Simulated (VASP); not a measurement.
# AlNi (NiAs type) (P6_3/mmc) in VASP: notebook

The runs below take AlNi (NiAs type) through single point, with PBE.

All numbers are computed with VASP 6.6.1; they aren't measurements. Logs are shortened: lines on timing, memory, paths and dates and some standing lists are left out, and cuts for length are marked.

### 1 The cell of the first run

Symmetry: P6_3/mmc, No. 194, hexagonal system. The conventional cell has a = 2.312 Å, b = 2.312 Å, c = 6.758 Å, α = 90.00°, β = 90.00°, γ = 120.00°. Within 2.8 Å of Ni (site symmetry -3m) lie 6 Al at 2.15 Å and 6 Ni at 2.31 Å. Al (site symmetry -6m2) has 6 Ni at 2.15 Å and 6 Al at 2.31 Å within 2.8 Å.

### 2 Single point, PBE (7.82 Å³/atom)

The input, POSCAR:

```
AlNi
1.0
    2.3123166373      0.0000000000      0.0000000000
   -1.1561583187      2.0025249495      0.0000000000
    0.0000000000      0.0000000000      6.7583306960
Ni Al
2 2
Direct
    0.0000000000      0.0000000000      0.0000000000
    0.0000000000      0.0000000000      0.5000000000
    0.3333333333      0.6666666667      0.2500000000
    0.6666666667      0.3333333333      0.7500000000
```

The input, INCAR.step1:

```
SYSTEM = AlNi
PREC = Accurate ; ENCUT = 520
EDIFF = 1E-7 ; ISMEAR = -1
SIGMA = 0.1 ; LREAL = .FALSE.
LASPH = .TRUE. ; NELM = 100
ALGO = Normal ; ISIF = 2
LWAVE = .FALSE. ; LCHARG = .TRUE.
LMAXMIX = 4 ; GGA = PE
NBANDS = 21
```

The input, KPOINTS.step1:

```
regular mesh
0
G
  11 11 7
  0 0 0
```

The input, INCAR.step2:

```
SYSTEM = AlNi
PREC = Accurate ; ENCUT = 520
EDIFF = 1E-7 ; ISMEAR = -5
SIGMA = 0.1 ; LREAL = .FALSE.
LASPH = .TRUE. ; NELM = 100
ALGO = Normal ; ISIF = 2
LWAVE = .FALSE. ; LCHARG = .FALSE.
LMAXMIX = 4 ; GGA = PE
LORBIT = 11 ; NBANDS = 21
NEDOS = 2001 ; ICHARG = 11
```

The input, KPOINTS.step2:

```
regular mesh
0
G
  17 17 11
  0 0 0
```

Potentials or basis: VASP PAW PBE potentials, release 64 (Ni, Al).

On the command line:

```sh
> cat potpaw_PBE.64/Ni/POTCAR potpaw_PBE.64/Al/POTCAR > POTCAR
> cp INCAR.step1 INCAR
> cp KPOINTS.step1 KPOINTS
> mpirun -np 1 vasp_std > vasp.out
> cp INCAR.step2 INCAR
> cp KPOINTS.step2 KPOINTS
> mpirun -np 1 vasp_std > vasp.out
```

OUTCAR:

```text
SYSTEM = AlNi
   PREC = Accurate
   ENCUT = 520
   EDIFF = 1E-7
   ISMEAR = -5
   LREAL = .FALSE.
   LASPH = .TRUE.
   NELM = 100
   ISIF = 2
   GGA = PE
   LORBIT = 11
   ICHARG = 11

 ion  position               nearest neighbor table
   1  0.000  0.000  0.000-   3 2.15   4 2.15   4 2.15   3 2.15   4 2.15   3 2.15   3 3.16   4 3.16
                             3 3.16   4 3.16   3 3.16   4 3.16
   2  0.000  0.000  0.500-   3 2.15   4 2.15   4 2.15   3 2.15   4 2.15   3 2.15   3 3.16   4 3.16
                             3 3.16   4 3.16   3 3.16   4 3.16
   3  0.333  0.667  0.250-   1 2.15   2 2.15   1 2.15   2 2.15   1 2.15   2 2.15   1 3.16   2 3.16
                             1 3.16   2 3.16   1 3.16   2 3.16
   4  0.667  0.333  0.750-   1 2.15   2 2.15   1 2.15   2 2.15   1 2.15   2 2.15   1 3.16   2 3.16
                             1 3.16   2 3.16   1 3.16   2 3.16

  LATTYP: Found a hexagonal cell.
 ALAT       =     2.3123166373
 C/A-ratio  =     2.9227531329

  Lattice vectors:

 A1 = (   2.3123166373,   0.0000000000,   0.0000000000)
 A2 = (  -1.1561583187,   2.0025249495,   0.0000000000)
 A3 = (   0.0000000000,   0.0000000000,   6.7583306960)

Analysis of symmetry for initial positions (statically):
=====================================================================
 Subroutine PRICEL returns:
 Original cell was already a primitive cell.

 Routine SETGRP: Setting up the symmetry group for a
 hexagonal supercell.

 Subroutine GETGRP returns: Found 24 space group operations
 (whereof 12 operations were pure point group operations)
 out of a pool of 24 trial point group operations.

The static configuration has the point symmetry D_3d.
 The point group associated with its full space group is D_6h.

Analysis of symmetry for dynamics (positions and initial velocities):
=====================================================================
 Subroutine PRICEL returns:
 Original cell was already a primitive cell.

 Routine SETGRP: Setting up the symmetry group for a
 hexagonal supercell.

 Subroutine GETGRP returns: Found 24 space group operations
 (whereof 12 operations were pure point group operations)
 out of a pool of 24 trial point group operations.

The dynamic configuration has the point symmetry D_3d.
 The point group associated with its full space group is D_6h.

 Subroutine INISYM returns: Found 24 space group operations
 (whereof 12 operations are pure point group operations),
 and found     1 'primitive' translations

----------------------------------------------------------------------------------------

                                     Primitive cell

  volume of cell :      31.2943

  direct lattice vectors                    reciprocal lattice vectors
     2.312316637  0.000000000  0.000000000     0.432466724  0.249684779  0.000000000
    -1.156158319  2.002524950  0.000000000     0.000000000  0.499369559  0.000000000
     0.000000000  0.000000000  6.758330696     0.000000000  0.000000000  0.147965532

  length of vectors
     2.312316637  2.312316637  6.758330696     0.499369559  0.499369559  0.147965532

  position of ions in fractional coordinates (direct lattice)
     0.000000000  0.000000000  0.000000000
     0.000000000  0.000000000  0.500000000
     0.333333333  0.666666667  0.250000000
     0.666666667  0.333333333  0.750000000

  ion indices of the primitive-cell ions
   primitive index   ion index
                 1           1
                 2           2
                 3           3
                 4           4

----------------------------------------------------------------------------------------

 KPOINTS: regular mesh

Automatic generation of k-mesh.
 Grid dimensions read from file:
 generate k-points for:   17   17   11

 Generating k-lattice:

  Cartesian coordinates                     Fractional coordinates (reciprocal lattice)
     0.025439219  0.014687340  0.000000000     0.058823529  0.000000000  0.000000000
     0.000000000  0.029374680  0.000000000     0.000000000  0.058823529  0.000000000
     0.000000000  0.000000000  0.013451412     0.000000000  0.000000000  0.090909091

  Length of vectors
     0.029374680  0.029374680  0.013451412

  Shift w.r.t. Gamma in fractional coordinates (k-lattice)
     0.000000000  0.000000000  0.000000000

 TETIRR: Found   3128 inequivalent tetrahedra from    19074

 Subroutine IBZKPT returns following result:
 ===========================================

 Found    198 irreducible k-points:

 Following reciprocal coordinates:
            Coordinates               Weight
  0.000000  0.000000  0.000000      1.000000
  0.058824 -0.000000  0.000000      6.000000
  0.117647  0.000000  0.000000      6.000000
  0.176471  0.000000  0.000000      6.000000
  0.235294  0.000000  0.000000      6.000000
  0.294118  0.000000  0.000000      6.000000
[... 16 lines left out ...]
  0.411765  0.117647  0.000000     12.000000
  0.176471  0.176471  0.000000      6.000000
 [... further k-points ...]
   k-points           NKPTS =    198   k-points in BZ     NKDIM =    198   number of bands    NBANDS=     21
   number of dos      NEDOS =   2001   number of ions     NIONS =      4
   total plane-waves  NPLWV =  16200
   dimension x,y,z NGX =    18 NGY =   18 NGZ =   50
   dimension x,y,z NGXF=    36 NGYF=   36 NGZF=  100
   ions per type =               2   2
   NGX,Y,Z   is equivalent  to a cutoff of  12.94, 12.94, 12.30 a.u.
   NGXF,Y,Z  is equivalent  to a cutoff of  25.88, 25.88, 24.60 a.u.
 SYSTEM =  AlNi
   PREC   = accura    normal or accurate (medium, high low for compatibility)
   ISTART =      0    job   : 0-new  1-cont  2-samecut
   ICHARG =     11    charge: 1-file 2-atom 10-const
   ISPIN  =      1    spin polarized calculation?
   LNONCOLLINEAR =      F non collinear calculations
   LSORBIT =      F    spin-orbit coupling
   LASPH  =      T    aspherical Exc in radial PAW
   ENCUT  =  520.0 eV  38.22 Ry    6.18 a.u.   4.30  4.30 12.57*2*pi/ulx,y,z
   NELM   =    100;   NELMIN=  2; NELMDL=  0     # of ELM steps
   EDIFF  = 0.1E-06   stopping-criterion for ELM
   LREAL  =      F    real-space projection
   EDIFFG = 0.1E-05   stopping-criterion for IOM
   NSW    =      0    number of steps for IOM
   IBRION =     -1    ionic relax: 0-MD 1-quasi-New 2-CG
   NFREE  =      0    steps in history (QN), initial steepest desc. (CG)
   ISIF   =      2    stress and relaxation
   ISYM   =      2    0-nonsym 1-usesym 2-fastsym
   POTIM  = 0.5000    time-step for ionic-motion
   TEBEG  =    0.0;   TEEND  =   0.0 temperature during run
   PSTRESS=    0.0 pullay stress
   NELECT =      26.0000    total number of electrons
   NUPDOWN=      -1.0000    fix difference up-down
   EMIN   =  10.00;   EMAX   =-10.00  energy-range for DOS
   EFERMI =   0.00;   METHOD = LEGACY
   ISMEAR =    -5;   SIGMA  =   0.10  broadening in eV -4-tet -1-fermi 0-gaus
   EFERMI_NEDOS =   21; number of points for ismear=-14 and -15
   IALGO  =     38    algorithm
   IMIX   =      4    mixing-type and parameters
     AMIX     =   0.40;   BMIX     =  1.00
     AMIX_MAG =   1.60;   BMIX_MAG =  1.00
  volume/ion in A,a.u.               =       7.82        52.80
  Fermi-wavevector in a.u.,A,eV,Ry     =   1.539020  2.908327 32.226541  2.368584
  Thomas-Fermi vector in A             =   2.645307
   LORBIT       =     11    0 simple, 1 ext, 2 COOP (PROOUT), +10 PAW based schemes
   GGA     = PE    functional components
   LHFCALC =     F    Hartree Fock is set to
   AEXX    =    0.0000 exact exchange contribution
   IVDW    =     0    specifies the selected vdW correction
   LEPSILON=     F    determine dielectric tensor
   LRPA    =     F    only Hartree local field effects (RPA)
 non-spin polarized calculation
 Fermi weights with tetrahedron method with Bloechl corrections
  energy-cutoff  :      520.00
  volume of cell :       31.29
 maximum number of plane-waves:       871
 NGX is ok and might be reduce to    18

 number of electron      25.9999980 magnetization

 Free energy of the ion-electron system (eV)
  ---------------------------------------------------
  ext. energy  EPLUGINS =         0.00000000
  ---------------------------------------------------
  free energy    TOTEN  =       -12.79703657 eV

  energy without entropy =      -12.79703657  energy(sigma->0) =      -12.79703657

 E-fermi :  16.8162     XC(G=0): -14.2667

 val. band max:       16.7884842978   @ k =   0.1176   0.1176   0.1818
 cond. band min:      16.7720540593   @ k =   0.4118   0.1765   0.3636
 fundamental gap:     -0.0164302385
 Fermi energy:        16.8162123434

 k-point     1 :       0.0000    0.0000    0.0000
  band No.  band energies     occupation
      1       2.1116      2.00000
      2       4.6578      2.00000
      3       6.3854      2.00000
      4      10.1822      2.00000
      5      12.3306      2.00000
      6      13.4907      2.00000
[... 13 lines left out ...]
     20      34.6114      0.00000
     21      35.4872      0.00000

 k-point     2 :       0.0588   -0.0000    0.0000
  band No.  band energies     occupation
      1       2.2425      2.00000
      2       4.7583      2.00000
      3       6.5251      2.00000
      4      10.2697      2.00000
      5      12.3646      2.00000
      6      13.3529      2.00000
[... 13 lines left out ...]
     20      34.3889      0.00000
     21      35.4705      0.00000
[... 487 lines left out ...]
      5      11.1580      2.00000
      6      11.4612      2.00000
[... 13 lines left out ...]
     20      27.8846      0.00000
     21      29.1987      0.00000

 k-point    24 :       0.1765    0.1765    0.0000
  band No.  band energies     occupation
      1       5.4259      2.00000
      2       7.1305      2.00000
      3       9.7045      2.00000
      4      11.5386      2.00000
      5      11.7474      2.00000
      6      12.1239      2.00000
[... 13 lines left out ...]
     20      28.9952      0.00000
     21      29.5174      0.00000

 [... further k-points ...]

------------------------ aborting loop because EDIFF is reached ----------------------------------------

  FORCE on cell =-STRESS in cart. coord.  units (eV):
  Direction    XX          YY          ZZ          XY          YZ          ZX
  --------------------------------------------------------------------------------------
  -------------------------------------------------------------------------------------
  Total       37.7524585     37.7524585     37.5625228     -0.0000000     -0.0000000     -0.0000000
  in kB     1932.8188059   1932.8188059   1923.0946368     -0.0000000     -0.0000000     -0.0000000
  external PRESSURE =    1929.5774162 kB  Pullay stress =       0.0000000 kB

 VOLUME and BASIS-vectors are now :
 -----------------------------------------------------------------------------
  energy-cutoff  :      520.00
  volume of cell :       31.29
      direct lattice vectors                 reciprocal lattice vectors
     2.312316637  0.000000000  0.000000000     0.432466724  0.249684779  0.000000000
    -1.156158319  2.002524950  0.000000000     0.000000000  0.499369559  0.000000000
     0.000000000  0.000000000  6.758330696     0.000000000  0.000000000  0.147965532

 POSITION                                       TOTAL-FORCE (eV/Angst)
 -----------------------------------------------------------------------------------
      0.00000      0.00000      0.00000         0.000000      0.000000      0.000000
      0.00000      0.00000      3.37917         0.000000      0.000000      0.000000
     -0.00000      1.33502      1.68958         0.000000      0.000000     -0.000000
      1.15616      0.66751      5.06875        -0.000000      0.000000     -0.000000
 -----------------------------------------------------------------------------------
    total drift:                               -0.000000      0.000000      0.000000

  FREE ENERGIE OF THE ION-ELECTRON SYSTEM (eV)
  ---------------------------------------------------
  free  energy   TOTEN  =       -12.7970365657 eV

  energy  without entropy=      -12.7970365657  energy(sigma->0) =      -12.79703657

 total charge

# of ion       s       p       d       tot
------------------------------------------
    1        0.684   1.025   8.773  10.482
    2        0.684   1.025   8.773  10.482
    3        0.510   0.697   0.000   1.207
    4        0.510   0.697   0.000   1.207
--------------------------------------------------
tot          2.389   3.444  17.547  23.379
```

It took 80 s on 1 thread of AMD EPYC 9R45 (Zen 5), shared host; peak memory 0.2 GiB.

What came out:

```yaml
Valence_electrons_inside_the_program's_atomic_spheres: Ni 10.48; Al 1.21
```

Spin polarisation is off, so any magnetic state and its effect on volume and gap are missing.

### 3 Single point, PBE (14.22 Å³/atom)

This run uses another cell than the first one, of 14.22 Å³/atom.

The input, POSCAR:

```
AlNi
1.0
    3.6159650638      0.0000000000      0.0000000000
   -1.8079825319      3.1315176045      0.0000000000
    0.0000000000      0.0000000000      5.0248477278
Ni Al
2 2
Direct
    0.0000000000      0.0000000000      0.0000000000
    0.0000000000      0.0000000000      0.5000000000
    0.3333333333      0.6666666667      0.2500000000
    0.6666666667      0.3333333333      0.7500000000
```

The input, INCAR.step1:

```
PREC = Accurate
ENCUT = 520
EDIFF = 1E-7
ISMEAR = -1
SIGMA = 0.1
LREAL = F
LASPH = T
NELM = 60
ALGO = Normal
ISIF = 2
LWAVE = F
LCHARG = T
LMAXMIX = 4
GGA = PE
NBANDS = 21
```

The input, KPOINTS.step1:

```
Automatic mesh
0
Gamma
  11 11 7
```

The input, INCAR.step2:

```
PREC = Accurate
ENCUT = 520
EDIFF = 1E-7
ISMEAR = -5
SIGMA = 0.1
LREAL = F
LASPH = T
NELM = 60
ALGO = Normal
ISIF = 2
LWAVE = F
LCHARG = F
LMAXMIX = 4
GGA = PE
LORBIT = 11
NBANDS = 21
NEDOS = 1001
ICHARG = 11
```

The input, KPOINTS.step2:

```
Automatic mesh
0
Gamma
  17 17 11
```

Potentials or basis: VASP PAW PBE potentials, release 64 (Ni, Al).

On the command line:

```sh
> cat potpaw_PBE.64/Ni/POTCAR potpaw_PBE.64/Al/POTCAR > POTCAR
> cp INCAR.step1 INCAR
> cp KPOINTS.step1 KPOINTS
> mpirun -np 1 vasp_std > vasp.out
> cp INCAR.step2 INCAR
> cp KPOINTS.step2 KPOINTS
> mpirun -np 1 vasp_std > vasp.out
```

Wall time 2.3 min (1 thread of AMD EPYC 9R45 (Zen 5), shared host); peak memory 0.29 GiB.

The run converged. Its results:

```yaml
Valence_electrons_inside_the_program's_atomic_spheres: Ni 9.46; Al 0.79
```

Levels at points of the mesh, in eV from the Fermi level:
```csv
k point,band 11,band 12,band 13,band 14,band 15,band 16
"(0.00, 0.00, 0.00)",-1.01,-1.01,0.77,4.12,4.12,6.51
```
